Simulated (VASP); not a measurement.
# WSe2 in VASP: single point with LDA

Aim: the single point of WSe2 with LDA.

Program: VASP 6.6.1. These are calculated values, not measurements. Logs are shortened: lines on timing, memory, paths and dates and some standing lists are left out, and cuts for length are marked.

## 1. The cell of the first run

The cell holds a slab with vacuum, 6 atoms: a = 3.249 Å, b = 3.249 Å, c = 23.627 Å, α = 90.00°, β = 90.00°, γ = 120.00°.

## 2. Single point, LDA

INCAR reads:

```
PREC = Accurate
ENCUT = 520
EDIFF = 1E-6
ISMEAR = 0
SIGMA = 0.02
LREAL = F
LASPH = T
NELM = 100
ALGO = Normal
ISIF = 2
LWAVE = F
LCHARG = F
NBANDS = 35
```

KPOINTS reads:

```
Automatic mesh
0
Gamma
  12 12 2
```

POSCAR reads:

```
WSe2
1.0
    3.2486351983      0.0000000000      0.0000000000
   -1.6243175992      2.8134006094      0.0000000000
    0.0000000000      0.0000000000     23.6270322333
W Se
2 4
Direct
    0.6666666667      0.3333333333      0.1354757007
    0.3333333333      0.6666666667      0.8645242993
    0.3333333333      0.6666666667      0.2059024886
    0.6666666667      0.3333333333      0.9351060009
    0.3333333333      0.6666666667      0.0648939991
    0.6666666667      0.3333333333      0.7940975114
```

Potentials or basis: VASP PAW LDA potentials, release 64 (W_sv, Se).

Run with:

```sh
> cat potpaw_LDA.64/W_sv/POTCAR potpaw_LDA.64/Se/POTCAR > POTCAR
> mpirun -np 1 vasp_std > vasp.out
```

OUTCAR:

```text
PREC = Accurate
   ENCUT = 520
   EDIFF = 1E-6
   ISMEAR = 0
   LREAL = F
   LASPH = T
   NELM = 100
   ISIF = 2

 ion  position               nearest neighbor table
   1  0.667  0.333  0.135-   3 2.51   3 2.51   3 2.51   5 2.51   5 2.51   5 2.51
   2  0.333  0.667  0.865-   6 2.51   6 2.51   6 2.51   4 2.51   4 2.51   4 2.51
   3  0.333  0.667  0.206-   1 2.51   1 2.51   1 2.51
   4  0.667  0.333  0.935-   2 2.51   2 2.51   2 2.51
   5  0.333  0.667  0.065-   1 2.51   1 2.51   1 2.51
   6  0.667  0.333  0.794-   2 2.51   2 2.51   2 2.51

  LATTYP: Found a hexagonal cell.
 ALAT       =     3.2486351983
 C/A-ratio  =     7.2729102503

  Lattice vectors:

 A1 = (   3.2486351983,   0.0000000000,   0.0000000000)
 A2 = (  -1.6243175992,   2.8134006094,   0.0000000000)
 A3 = (   0.0000000000,   0.0000000000,  23.6270322333)

Analysis of symmetry for initial positions (statically):
=====================================================================
 Subroutine PRICEL returns:
 Original cell was already a primitive cell.

 Routine SETGRP: Setting up the symmetry group for a
 hexagonal supercell.

 Subroutine GETGRP returns: Found 12 space group operations
 (whereof 12 operations were pure point group operations)
 out of a pool of 24 trial point group operations.

The static configuration has the point symmetry D_3d.

Analysis of symmetry for dynamics (positions and initial velocities):
=====================================================================
 Subroutine PRICEL returns:
 Original cell was already a primitive cell.

 Routine SETGRP: Setting up the symmetry group for a
 hexagonal supercell.

 Subroutine GETGRP returns: Found 12 space group operations
 (whereof 12 operations were pure point group operations)
 out of a pool of 24 trial point group operations.

The dynamic configuration has the point symmetry D_3d.

 Subroutine INISYM returns: Found 12 space group operations
 (whereof 12 operations are pure point group operations),
 and found     1 'primitive' translations

----------------------------------------------------------------------------------------

                                     Primitive cell

  volume of cell :     215.9443

  direct lattice vectors                    reciprocal lattice vectors
     3.248635198  0.000000000  0.000000000     0.307821574  0.177720869  0.000000000
    -1.624317599  2.813400609  0.000000000     0.000000000  0.355441737  0.000000000
     0.000000000  0.000000000 23.627032233     0.000000000  0.000000000  0.042324402

  length of vectors
     3.248635198  3.248635198 23.627032233     0.355441737  0.355441737  0.042324402

  position of ions in fractional coordinates (direct lattice)
     0.666666667  0.333333333  0.135475701
     0.333333333  0.666666667  0.864524299
     0.333333333  0.666666667  0.205902489
     0.666666667  0.333333333  0.935106001
     0.333333333  0.666666667  0.064893999
     0.666666667  0.333333333  0.794097511

  ion indices of the primitive-cell ions
   primitive index   ion index
                 1           1
                 2           2
                 3           3
                 4           4
                 5           5
                 6           6

----------------------------------------------------------------------------------------

 KPOINTS: Automatic mesh

Automatic generation of k-mesh.
 Grid dimensions read from file:
 generate k-points for:   12   12    2

 Generating k-lattice:

  Cartesian coordinates                     Fractional coordinates (reciprocal lattice)
     0.025651798  0.014810072  0.000000000     0.083333333  0.000000000  0.000000000
     0.000000000  0.029620145  0.000000000     0.000000000  0.083333333  0.000000000
     0.000000000  0.000000000  0.021162201     0.000000000  0.000000000  0.500000000

  Length of vectors
     0.029620145  0.029620145  0.021162201

  Shift w.r.t. Gamma in fractional coordinates (k-lattice)
     0.000000000  0.000000000  0.000000000

 Subroutine IBZKPT returns following result:
 ===========================================

 Found     38 irreducible k-points:

 Following reciprocal coordinates:
            Coordinates               Weight
  0.000000  0.000000  0.000000      1.000000
  0.083333  0.000000  0.000000      6.000000
  0.166667  0.000000  0.000000      6.000000
  0.250000  0.000000  0.000000      6.000000
  0.333333  0.000000  0.000000      6.000000
  0.416667 -0.000000  0.000000      6.000000
[... 16 lines left out ...]
  0.250000  0.000000  0.500000      6.000000
  0.333333  0.000000  0.500000      6.000000
 [... further k-points ...]
   k-points           NKPTS =     38   k-points in BZ     NKDIM =     38   number of bands    NBANDS=     35
   number of dos      NEDOS =    301   number of ions     NIONS =      6
   total plane-waves  NPLWV = 103680
   dimension x,y,z NGX =    24 NGY =   24 NGZ =  180
   dimension x,y,z NGXF=    48 NGYF=   48 NGZF=  360
   ions per type =               2   4
   NGX,Y,Z   is equivalent  to a cutoff of  12.28, 12.28, 12.67 a.u.
   NGXF,Y,Z  is equivalent  to a cutoff of  24.56, 24.56, 25.33 a.u.
 SYSTEM =  unknown system
   PREC   = accura    normal or accurate (medium, high low for compatibility)
   ISTART =      0    job   : 0-new  1-cont  2-samecut
   ICHARG =      2    charge: 1-file 2-atom 10-const
   ISPIN  =      1    spin polarized calculation?
   LNONCOLLINEAR =      F non collinear calculations
   LSORBIT =      F    spin-orbit coupling
   LASPH  =      T    aspherical Exc in radial PAW
   ENCUT  =  520.0 eV  38.22 Ry    6.18 a.u.   6.04  6.04 43.93*2*pi/ulx,y,z
   NELM   =    100;   NELMIN=  2; NELMDL= -5     # of ELM steps
   EDIFF  = 0.1E-05   stopping-criterion for ELM
   LREAL  =      F    real-space projection
   EDIFFG = 0.1E-04   stopping-criterion for IOM
   NSW    =      0    number of steps for IOM
   IBRION =     -1    ionic relax: 0-MD 1-quasi-New 2-CG
   NFREE  =      0    steps in history (QN), initial steepest desc. (CG)
   ISIF   =      2    stress and relaxation
   ISYM   =      2    0-nonsym 1-usesym 2-fastsym
   POTIM  = 0.5000    time-step for ionic-motion
   TEBEG  =    0.0;   TEEND  =   0.0 temperature during run
   PSTRESS=    0.0 pullay stress
   NELECT =      52.0000    total number of electrons
   NUPDOWN=      -1.0000    fix difference up-down
   EMIN   =  10.00;   EMAX   =-10.00  energy-range for DOS
   EFERMI =   0.00;   METHOD = LEGACY
   ISMEAR =     0;   SIGMA  =   0.02  broadening in eV -4-tet -1-fermi 0-gaus
   EFERMI_NEDOS =   21; number of points for ismear=-14 and -15
   IALGO  =     38    algorithm
   IMIX   =      4    mixing-type and parameters
     AMIX     =   0.40;   BMIX     =  1.00
     AMIX_MAG =   1.60;   BMIX_MAG =  1.00
  volume/ion in A,a.u.               =      35.99       242.88
  Fermi-wavevector in a.u.,A,eV,Ry     =   1.018502  1.924690 14.113964  1.037347
  Thomas-Fermi vector in A             =   2.151964
   LORBIT       =      0    0 simple, 1 ext, 2 COOP (PROOUT), +10 PAW based schemes
   GGA     = CA    functional components
   LHFCALC =     F    Hartree Fock is set to
   AEXX    =    0.0000 exact exchange contribution
   IVDW    =     0    specifies the selected vdW correction
   LEPSILON=     F    determine dielectric tensor
   LRPA    =     F    only Hartree local field effects (RPA)
 non-spin polarized calculation
 Gauss-broadening in eV      SIGMA  =   0.02
  energy-cutoff  :      520.00
  volume of cell :      215.94
 maximum number of plane-waves:      5916
   NGX = 13   NGY = 13   NGZ = 87

 number of electron      51.9999999 magnetization

 Free energy of the ion-electron system (eV)
  ---------------------------------------------------
  ext. energy  EPLUGINS =         0.00000000
  ---------------------------------------------------
  free energy    TOTEN  =       -48.37128661 eV

  energy without entropy =      -48.37128661  energy(sigma->0) =      -48.37128661

 E-fermi :   1.3311     XC(G=0):  -6.5336

 val. band max:        1.1398961805   @ k =   0.0000   0.0000   0.0000
 cond. band min:       2.4244155552   @ k =   0.1667   0.1667   0.0000
 fundamental gap:      1.2845193747
 Fermi energy:         1.3310949485

 k-point     1 :       0.0000    0.0000    0.0000
  band No.  band energies     occupation
      1     -72.5058      2.00000
      2     -72.5058      2.00000
      3     -37.0554      2.00000
      4     -37.0553      2.00000
      5     -36.8790      2.00000
      6     -36.8790      2.00000
[... 27 lines left out ...]
     34       4.3648      0.00000
     35       5.5669      0.00000

 k-point     2 :       0.0833    0.0000    0.0000
  band No.  band energies     occupation
      1     -72.5049      2.00000
      2     -72.5049      2.00000
      3     -37.0517      2.00000
      4     -37.0517      2.00000
      5     -36.8978      2.00000
      6     -36.8978      2.00000
[... 27 lines left out ...]
     34       4.3262      0.00000
     35       5.8748      0.00000

 k-point     3 :       0.1667    0.0000    0.0000
  band No.  band energies     occupation
      1     -72.5026      2.00000
      2     -72.5026      2.00000
      3     -37.0418      2.00000
      4     -37.0417      2.00000
      5     -36.9489      2.00000
      6     -36.9489      2.00000
[... 27 lines left out ...]
     34       4.7723      0.00000
     35       6.3185      0.00000
[... 723 lines left out ...]
 k-point    23 :       0.2500    0.0000    0.5000
  band No.  band energies     occupation
      1     -72.4993      2.00000
      2     -72.4993      2.00000
      3     -37.0281      2.00000
      4     -37.0281      2.00000
      5     -37.0178      2.00000
      6     -37.0178      2.00000
[... 27 lines left out ...]
     34       5.2203      0.00000
     35       6.8846      0.00000

 k-point    24 :       0.3333    0.0000    0.5000
  band No.  band energies     occupation
      1     -72.4961      2.00000
      2     -72.4961      2.00000
      3     -37.0859      2.00000
      4     -37.0859      2.00000
      5     -37.0145      2.00000
      6     -37.0145      2.00000
[... 27 lines left out ...]
     34       5.5315      0.00000
     35       6.9091      0.00000

 [... further k-points ...]

------------------------ aborting loop because EDIFF is reached ----------------------------------------

  FORCE on cell =-STRESS in cart. coord.  units (eV):
  Direction    XX          YY          ZZ          XY          YZ          ZX
  --------------------------------------------------------------------------------------
  -------------------------------------------------------------------------------------
  Total        0.5203362      0.5203362      0.6751013     -0.0000000      0.0000000      0.0000000
  in kB        3.8605830      3.8605830      5.0088479     -0.0000000      0.0000000      0.0000000
  external PRESSURE =       4.2433380 kB  Pullay stress =       0.0000000 kB

 VOLUME and BASIS-vectors are now :
 -----------------------------------------------------------------------------
  energy-cutoff  :      520.00
  volume of cell :      215.94
      direct lattice vectors                 reciprocal lattice vectors
     3.248635198  0.000000000  0.000000000     0.307821574  0.177720869  0.000000000
    -1.624317599  2.813400609  0.000000000     0.000000000  0.355441737  0.000000000
     0.000000000  0.000000000 23.627032233     0.000000000  0.000000000  0.042324402

 POSITION                                       TOTAL-FORCE (eV/Angst)
 -----------------------------------------------------------------------------------
      1.62432      0.93780      3.20089         0.000000      0.000000      0.000707
     -0.00000      1.87560     20.42614        -0.000000     -0.000000     -0.000707
     -0.00000      1.87560      4.86486         0.000000     -0.000000      0.104014
      1.62432      0.93780     22.09378        -0.000000     -0.000000      0.103013
     -0.00000      1.87560      1.53325         0.000000      0.000000     -0.103013
      1.62432      0.93780     18.76217        -0.000000      0.000000     -0.104014
 -----------------------------------------------------------------------------------
    total drift:                                0.000000      0.000000     -0.000000

  FREE ENERGIE OF THE ION-ELECTRON SYSTEM (eV)
  ---------------------------------------------------
  free  energy   TOTEN  =       -48.3712866118 eV

  energy  without entropy=      -48.3712866118  energy(sigma->0) =      -48.37128661
```

It took 5.3 min on 1 thread of Intel Xeon Platinum 8488C (Sapphire Rapids), shared host; peak memory 0.41 GiB.

What came out:

- Free energy: -48.3713 eV
- Largest force: 0.104 eV/Å
- Band gap on the k mesh: 1.28 eV (least direct gap 1.69 eV)

Forces on the atoms (eV/Å):
```
W    0.000  0.000  0.001
W    0.000  0.000 -0.001
Se   0.000  0.000  0.104
Se   0.000  0.000  0.103
Se   0.000  0.000 -0.103
Se   0.000  0.000 -0.104
```

Levels at points of the mesh, in eV from the valence-band top:
```tsv
k point	band 22	band 23	band 24	band 25	band 26	band 27	band 28	band 29	band 30	band 31
(0.00, 0.00, 0.00)	-1.35	-1.32	-1.32	-0.78	0.00	2.93	2.93	2.97	2.97	3.12
(0.50, 0.00, 0.00)	-2.31	-1.21	-1.14	-1.04	-0.89	2.41	2.43	2.62	2.85	3.35
(0.00, 0.00, 0.50)	-1.35	-1.32	-1.32	-0.78	0.00	2.93	2.93	2.97	2.97	3.12
(0.50, 0.00, 0.50)	-2.31	-1.21	-1.14	-1.04	-0.89	2.41	2.43	2.62	2.85	3.35
```

Caveat: there is no dipole correction, which matters where the two faces differ; spin-orbit coupling is left out, which moves the levels of the heavy elements.
